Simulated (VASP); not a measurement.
# Bi2Se3 (R-3m) in VASP: a series of runs, part 2 of 2

VASP 6.6.1. Earlier steps stand in the parts before.

**5. Single point, PBE (strain +0.000 along x and y, -0.025 along z)**

INCAR reads:

```
PREC = Accurate
ENCUT = 520
EDIFF = 1E-6
ISMEAR = 0
SIGMA = 0.05
LREAL = False
LASPH = True
NELM = 80
ALGO = Normal
ISIF = 2
LWAVE = False
LCHARG = False
GGA = PE
NBANDS = 32
```

KPOINTS reads:

```
regular mesh
0
Gamma
  6 6 6
```

POSCAR reads:

```
Bi2Se3
1.0
    2.0936564891      1.2087731376     10.1731789023
   -2.0936564891      1.2087731376     10.1731789023
    0.0000000000     -2.4175462751     10.1731789023
Bi Se
2 3
Direct
    0.3955941725      0.3955941725      0.3955941725
    0.6044058275      0.6044058275      0.6044058275
    0.0000000000      0.0000000000      0.0000000000
    0.2210304535      0.2210304535      0.2210304535
    0.7789695465      0.7789695465      0.7789695465
```

Potentials or basis: VASP PAW PBE potentials, release 64 (Bi_d, Se).

Run with:

```bash
$ cat potpaw_PBE.64/Bi_d/POTCAR potpaw_PBE.64/Se/POTCAR > POTCAR
$ mpirun -np 1 vasp_std > vasp.out
```

OUTCAR:

```text
PREC = Accurate
   ENCUT = 520
   EDIFF = 1E-6
   ISMEAR = 0
   LREAL = False
   LASPH = True
   NELM = 80
   ISIF = 2
   GGA = PE

 ion  position               nearest neighbor table
   1  0.396  0.396  0.396-   5 2.86   5 2.86   5 2.86   3 3.07   3 3.07   3 3.07
   2  0.604  0.604  0.604-   4 2.86   4 2.86   4 2.86   3 3.07   3 3.07   3 3.07
   3  0.000  0.000  0.000-   2 3.07   2 3.07   1 3.07   1 3.07   2 3.07   1 3.07
   4  0.221  0.221  0.221-   2 2.86   2 2.86   2 2.86
   5  0.779  0.779  0.779-   1 2.86   1 2.86   1 2.86

  LATTYP: Found a trigonal (rhomboedric) cell.
 ALAT       =    10.4564859762
 COS(alpha) =     0.9198193944

  Lattice vectors:

 A1 = (   2.0936564891,   1.2087731376,  10.1731789023)
 A2 = (  -2.0936564891,   1.2087731376,  10.1731789023)
 A3 = (   0.0000000000,  -2.4175462751,  10.1731789023)

Analysis of symmetry for initial positions (statically):
=====================================================================
 Subroutine PRICEL returns:
 Original cell was already a primitive cell.

[... 177 lines left out ...]

 val. band max:        3.6394083176   @ k =   0.5000   0.5000   0.3333
 cond. band min:       4.2275121340   @ k =   0.0000   0.0000   0.0000
 fundamental gap:      0.5881038164
 Fermi energy:         3.8740631859

 k-point     1 :       0.0000    0.0000    0.0000
  band No.  band energies     occupation
      1     -19.0353      2.00000
      2     -19.0353      2.00000
      3     -19.0339      2.00000
      4     -19.0332      2.00000
      5     -19.0332      2.00000
      6     -19.0317      2.00000
[... 829 lines left out ...]
     31       8.8743      0.00000
     32      10.5702      0.00000

 [... further k-points ...]

------------------------ aborting loop because EDIFF is reached ----------------------------------------

  FORCE on cell =-STRESS in cart. coord.  units (eV):
  Direction    XX          YY          ZZ          XY          YZ          ZX
  --------------------------------------------------------------------------------------
  -------------------------------------------------------------------------------------
  Total        1.0312895      1.0312895      1.8104553      0.0000000      0.0000000      0.0000000
  in kB       10.6962859     10.6962859     18.7776060      0.0000000      0.0000000      0.0000000
  external PRESSURE =      13.3900593 kB  Pullay stress =       0.0000000 kB

 VOLUME and BASIS-vectors are now :
 -----------------------------------------------------------------------------
  energy-cutoff  :      520.00
  volume of cell :      154.47
      direct lattice vectors                 reciprocal lattice vectors
     2.093656489  1.208773138 10.173178902     0.238816636  0.137880849  0.032765897
    -2.093656489  1.208773138 10.173178902    -0.238816636  0.137880849  0.032765897
     0.000000000 -2.417546275 10.173178902     0.000000000 -0.275761698  0.032765897

 POSITION                                       TOTAL-FORCE (eV/Angst)
 -----------------------------------------------------------------------------------
      0.00000      0.00000     12.07335         0.000000     -0.000000     -0.047975
      0.00000      0.00000     18.44619         0.000000      0.000000      0.047975
      0.00000      0.00000      0.00000         0.000000      0.000000      0.000000
      0.00000      0.00000      6.74575         0.000000     -0.000000     -0.283162
      0.00000      0.00000     23.77379         0.000000      0.000000      0.283162
 -----------------------------------------------------------------------------------
    total drift:                                0.000000     -0.000000      0.000000

  FREE ENERGIE OF THE ION-ELECTRON SYSTEM (eV)
  ---------------------------------------------------
  free  energy   TOTEN  =       -20.2117263029 eV

  energy  without entropy=      -20.2117263029  energy(sigma->0) =      -20.21172630
```

OSZICAR:

```text
N       E                     dE             d eps       ncg     rms          rms(c)
DAV:   1     0.462415300380E+03    0.46242E+03   -0.22691E+04  2048   0.152E+03
DAV:   2     0.309467963880E+02   -0.43147E+03   -0.41368E+03  2200   0.399E+02
DAV:   3    -0.190743233679E+02   -0.50021E+02   -0.47906E+02  2736   0.145E+02
DAV:   4    -0.209960972890E+02   -0.19218E+01   -0.19154E+01  2264   0.304E+01
DAV:   5    -0.210657333209E+02   -0.69636E-01   -0.69625E-01  3016   0.590E+00    0.507E+00
DAV:   6    -0.201946931945E+02    0.87104E+00   -0.11652E+00  2840   0.756E+00    0.309E+00
DAV:   7    -0.202033227136E+02   -0.86295E-02   -0.39291E-01  2344   0.255E+00    0.166E+00
DAV:   8    -0.202104635782E+02   -0.71409E-02   -0.42474E-02  2448   0.116E+00    0.548E-01
DAV:   9    -0.202114386024E+02   -0.97502E-03   -0.19231E-03  2856   0.436E-01    0.131E-01
DAV:  10    -0.202116269169E+02   -0.18831E-03   -0.10888E-03  2400   0.169E-01    0.564E-02
DAV:  11    -0.202116903179E+02   -0.63401E-04   -0.13566E-04  2432   0.742E-02    0.320E-02
DAV:  12    -0.202117248040E+02   -0.34486E-04   -0.52956E-05  2272   0.346E-02    0.717E-03
DAV:  13    -0.202117262915E+02   -0.14875E-05   -0.31084E-06  2264   0.155E-02    0.378E-03
DAV:  14    -0.202117263029E+02   -0.11393E-07   -0.87200E-07  1568   0.608E-03
   1 F= -.20211726E+02 E0= -.20211726E+02  d E =-.213573E-12
```

stdout:

```text
POSCAR found type information on POSCAR BiSe
 POSCAR found :  2 types and       5 ions
 scaLAPACK will be used
 LDA part: xc-table for (Slater+PW92), standard interpolation
 POSCAR, INCAR and KPOINTS ok, starting setup
 FFT: planning ... GRIDC
 FFT: planning ... GRID_SOFT
 FFT: planning ... GRID
 WAVECAR not read
 entering main loop
```

It took 25 min on 1 thread of Intel Xeon 8259CL, shared host; peak memory 0.95 GiB.

What came out:

| Property | Result |
| --- | --- |
| Free energy | -20.2117 eV |
| Pressure | 1.3 GPa |
| Largest force | 0.283 eV/Å |
| Band gap on the k mesh | 0.59 eV (least direct gap 0.61 eV) |

Forces on the atoms (eV/Å):
```
Bi   0.000  0.000 -0.048
Bi   0.000  0.000  0.048
Se   0.000  0.000  0.000
Se   0.000  0.000 -0.283
Se   0.000  0.000  0.283
```

Caveat: the cell differs from its parent crystal (strain +0.000 along x and y, -0.025 along z); spin-orbit coupling is left out, which moves the levels of the heavy elements.

**6. The runs side by side**

| cell | gap on the mesh (eV) | pressure (GPa) | largest force (eV/Å) |
| --- | --- | --- | --- |
| a = 11.194 Å, angles 20.5°, 5 atoms | 1.05 | 3.3 | 0.26 |
| a = 10.203 Å, angles 23.7°, 5 atoms | 0.48 | 2.8 | 0.56 |
| a = 10.697 Å, angles 22.0°, 5 atoms | 0.80 | 3.0 | 0.39 |
| a = 10.456 Å, angles 23.1°, 5 atoms | 0.59 | 1.3 | 0.28 |

Alike in all rows: task single point; level PBE; potentials or basis VASP PAW PBE potentials, release 64 (Bi_d, Se); no spin polarisation; k mesh 6 × 6 × 6; cutoff (eV) 520; smearing gaussian 0.05 eV.

Caveats: spin-orbit coupling is left out, which moves the levels of the heavy elements; the cell stands under pressure (at least some runs).

Absolute energies hang on the potentials; compare differences alone.
